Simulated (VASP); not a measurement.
**Si16F (a cell with a defect): single point with LDA**

Si16F (a cell with a defect):

```xyz
17
Lattice="0.0000 5.4300 5.4300 5.4300 0.0000 5.4300 5.4300 5.4300 0.0000" Properties=species:S:1:pos:R:3 pbc="T T T"
Si   -0.0670   -0.0693   -0.0722
Si    1.3186    1.3344    1.1521
Si    2.7903    2.6043   -0.0457
Si    4.0338    4.0209    1.3879
Si    2.7145   -0.1211    2.4900
Si    3.8891    1.2010    4.0064
Si    5.3630    2.7244    2.8773
Si    6.8287    4.1123    4.0947
Si    0.0295    2.6463    2.5117
Si    1.2185    4.0920    3.9190
Si    2.7236    5.3954    2.8602
Si    4.2733    6.8549    4.0547
Si    2.2375    2.3574    5.0681
Si    4.4282    4.4063    6.7043
Si    5.8891    5.8611    5.3349
Si    6.8659    6.9167    7.1916
F     3.6486    3.9817    5.2056
```

| Property | Result |
| --- | --- |
| Program | VASP 6.6.1 |
| Task | single point |
| Functional | LDA |
| Potentials or basis | VASP PAW LDA potentials, release 64 (Si, F) |
| Cutoff | 520 eV |
| k mesh | 2 × 2 × 2 |
| Occupations | fermi-dirac, width 0.05 eV |
| Spin | collinear spin |
| Starting moments | [0.0, 0.0, 0.0, 0.0, 0.0, 0.0, 0.0, 0.0, 0.0, 0.0, 0.0, 0.0, 0.0, 0.0, 0.0, 0.0, 1.0] μB |

The pressure is 0.4 GPa and the largest force is 1.606 eV/Å. The net moment is 0.00 μB per cell and the valence electrons inside the program's atomic spheres are Si 1.71, 1.72, 1.68, 1.70, 1.74, 1.65, 1.62 (each value once); F 6.09.

Forces on the atoms (eV/Å):
```
Si  -0.805 -0.005  0.126
Si   0.540 -1.001  0.545
Si  -0.080  1.306 -0.349
Si   0.104  0.030  0.205
Si  -0.785  0.389  0.250
Si   0.989 -0.135 -0.346
Si  -0.898  0.470  0.329
Si   0.675 -0.516 -0.263
Si  -0.325  0.967 -0.483
Si  -0.811 -0.597  0.056
Si   1.510  0.352 -0.419
Si  -1.224 -0.474 -0.509
Si  -0.499 -0.339  1.322
Si   0.378 -0.174 -0.336
Si  -0.007 -0.581  0.331
Si   0.880  0.565 -1.098
F    0.358 -0.257  0.638
```

Stress tensor (GPa, compression positive):
```
 0.94 -1.20  0.02
-1.20  0.38  1.76
 0.02  1.76 -0.16
```

Levels at points of the mesh, in eV from the Fermi level:
Spin up:
| k point | band 32 | band 33 | band 34 | band 35 | band 36 | band 37 | band 38 | band 39 |
| --- | --- | --- | --- | --- | --- | --- | --- | --- |
| (0.00, 0.00, 0.00) | -1.34 | -1.14 | -0.92 | -0.69 | -0.35 | -0.06 | 0.13 | 0.27 |
| (0.50, 0.00, 0.00) | -1.97 | -1.43 | -1.22 | -1.04 | 0.09 | 0.65 | 0.76 | 0.91 |
| (0.00, 0.50, 0.00) | -1.95 | -1.49 | -1.47 | -1.23 | 0.38 | 0.59 | 0.66 | 0.73 |
| (0.00, 0.00, 0.50) | -1.92 | -1.54 | -1.23 | -1.17 | -0.25 | 0.64 | 0.82 | 0.92 |
| (0.50, 0.50, 0.50) | -1.46 | -1.39 | -1.32 | -1.19 | -0.28 | 0.40 | 0.56 | 0.67 |
| (0.50, 0.50, 0.00) | -2.10 | -2.03 | -1.88 | -1.26 | 0.39 | 0.57 | 0.86 | 1.50 |
| (0.00, 0.50, 0.50) | -2.03 | -1.91 | -1.74 | -1.35 | 0.18 | 0.53 | 1.03 | 1.42 |
| (0.50, 0.00, 0.50) | -2.04 | -1.90 | -1.84 | -1.36 | 0.23 | 0.63 | 0.97 | 1.38 |
Spin down:
| k point | band 33 | band 34 | band 35 | band 36 | band 37 | band 38 |
| --- | --- | --- | --- | --- | --- | --- |
| (0.00, 0.00, 0.00) | -1.14 | -0.92 | -0.69 | -0.35 | -0.06 | 0.13 |
| (0.50, 0.00, 0.00) | -1.43 | -1.22 | -1.04 | 0.09 | 0.65 | 0.76 |
| (0.00, 0.50, 0.00) | -1.49 | -1.47 | -1.23 | 0.38 | 0.59 | 0.66 |
| (0.00, 0.00, 0.50) | -1.54 | -1.23 | -1.17 | -0.25 | 0.64 | 0.82 |
| (0.50, 0.50, 0.50) | -1.39 | -1.32 | -1.19 | -0.28 | 0.40 | 0.56 |
| (0.50, 0.50, 0.00) | -2.03 | -1.88 | -1.26 | 0.39 | 0.57 | 0.86 |
| (0.00, 0.50, 0.50) | -1.91 | -1.74 | -1.35 | 0.18 | 0.53 | 1.03 |
| (0.50, 0.00, 0.50) | -1.90 | -1.84 | -1.36 | 0.23 | 0.63 | 0.97 |

Run time: 9.4 min on 1 thread of Oxide Virtual Turin-like Processor (shared host), peak memory 0.47 GiB.

Caveat: the k points lie up to 0.50 Å⁻¹ apart; the atoms stand as in a frame of molecular dynamics.
